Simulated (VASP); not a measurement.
Runs of VASP 6.6.1 on AgB2. The structure is that of space group P6/mmm (No. 191), or close to it. The cells are those of the table. 

```csv
task,cell,cutoff (eV),gap on the mesh (eV),pressure (GPa)
relaxation of cell and atoms,"relaxed to 10 GPa from a = 3.000, b = 3.000, c = 3.240 Å, angles 90.0, 90.0, 120.0°, 3 atoms",600,none,10.0
relaxation of cell and atoms,"relaxed to 20 GPa from a = 3.000, b = 3.000, c = 3.240 Å, angles 90.0, 90.0, 120.0°, 3 atoms",600,none,20.1
relaxation of cell and atoms,"relaxed to 30 GPa from a = 3.000, b = 3.000, c = 3.240 Å, angles 90.0, 90.0, 120.0°, 3 atoms",600,none,30.1
relaxation of cell and atoms,"relaxed to 5 GPa from a = 3.000, b = 3.000, c = 3.240 Å, angles 90.0, 90.0, 120.0°, 3 atoms",600,none,5.0
single point,"a = 2.963, b = 2.963, c = 3.850 Å, angles 90.0, 90.0, 120.0°, 3 atoms",520,none,9.9
single point,"a = 2.931, b = 2.931, c = 3.761 Å, angles 90.0, 90.0, 120.0°, 3 atoms",520,none,(a)
single point,"a = 2.982, b = 2.982, c = 3.904 Å, angles 90.0, 90.0, 120.0°, 3 atoms",520,none,5.0
single point,"a = 2.994, b = 2.994, c = 3.941 Å, angles 90.0, 90.0, 120.0°, 3 atoms",520,none,2.0
relaxation of cell and atoms,"relaxed to 2 GPa from a = 3.000, b = 3.000, c = 3.240 Å, angles 90.0, 90.0, 120.0°, 3 atoms",600,none,2.0
single point,"a = 2.903, b = 2.903, c = 3.691 Å, angles 90.0, 90.0, 120.0°, 3 atoms",520,none,30.0
```

Alike in all rows: level PBEsol; potentials or basis VASP PAW PBE potentials, release 64 (Ag, B); no spin polarisation; k mesh 10 × 10 × 8; smearing fermi-dirac 0.05 eV.

Q: Fill in the values left out.

A: (a) 20.0.

Caveats: the PAW data sets were made with another functional, which shifts forces and pressure a little; an odd number of electrons without spin polarisation forces a metal; a magnetic or distorted state may lie lower; the cell is relaxed towards a set pressure, so the run minimises the enthalpy, not the energy (at least some runs); the cell stands under pressure (at least some runs); a cell axis changed by over 15 % at a fixed basis, so the end point is rough (at least some runs).

A k mesh can miss the band edges, and the runs leave out spin-orbit coupling on Ag.

A gap of «none» marks levels without a gap at the run's occupations.

Wall times with 3 atoms in the input: PBEsol single point (5 runs), 11 to 21 s each; PBEsol cell relaxation (5 runs), 74 s to 1.7 min each. They ran on one MPI rank of Intel Xeon 8481C. Launch command: `mpirun -np 1 vasp_std > vasp.out`. This isn't a like-for-like benchmark. The hosts were shared with other jobs.
